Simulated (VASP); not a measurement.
Input of a VASP 6.6.1 run:

File INCAR:

```
SYSTEM = AlN
PREC     = Accurate       ! precision mode
ENCUT    = 600            ! plane-wave cutoff, eV
EDIFF    = 1E-7           ! SCF threshold, eV
ISMEAR   = -1             ! smearing method
SIGMA    = 0.02           ! smearing width, eV
LREAL    = .False.        ! projectors in reciprocal space
LASPH    = .True.         ! aspherical terms in the spheres
NELM     = 60             ! most SCF steps
ALGO     = Normal         ! electronic algorithm
ISIF     = 3              ! what is computed and relaxed
LWAVE    = .False.        ! write WAVECAR
LCHARG   = .False.        ! write CHGCAR
GGA      = PS             ! functional
IBRION   = 2              ! ionic algorithm
NSW      = 80             ! ionic steps
EDIFFG   = -0.005         ! ionic threshold
```

Contents of KPOINTS:

```
Automatic mesh
0
Gamma
  12 12 2
  0 0 0
```

File POSCAR:

```
AlN
1.0
    3.1206867641      0.0000000000      0.0000000000
   -1.5603433820      2.7025940149      0.0000000000
    0.0000000000      0.0000000000     10.1114287924
Al N
4 4
Direct
    0.0000000000      0.0000000000     -0.0012519071
    0.3333333333      0.6666666667      0.2498316790
    0.0000000000      0.0000000000      0.4987480929
    0.6666666667      0.3333333333      0.7498316790
    0.0000000000      0.0000000000      0.1882172310
    0.3333333333      0.6666666667      0.4382029971
    0.0000000000      0.0000000000      0.6882172310
    0.6666666667      0.3333333333      0.9382029971
```

Potentials or basis: VASP PAW PBE potentials, release 64 (Al, N).

The run is started by

```bash
$ cat potpaw_PBE.64/Al/POTCAR potpaw_PBE.64/N/POTCAR > POTCAR
$ mpirun -np 1 vasp_std > vasp.out
```

(1) Estimate the band gap on the k mesh.

(2) Predict the relaxed volume.

## Answers

(1) 3.90 eV (least direct gap 4.10 eV).

(2) 10.47 Å³/atom.

Caveat: the PAW data sets were made with another functional, which shifts forces and pressure a little.

Timing: the PBEsol cell relaxation behind this (8 atoms in its input) took 2.1 min of wall time on one MPI rank of AMD EPYC 9R45 (Zen 5). The host was shared with other jobs, which can slow a run.
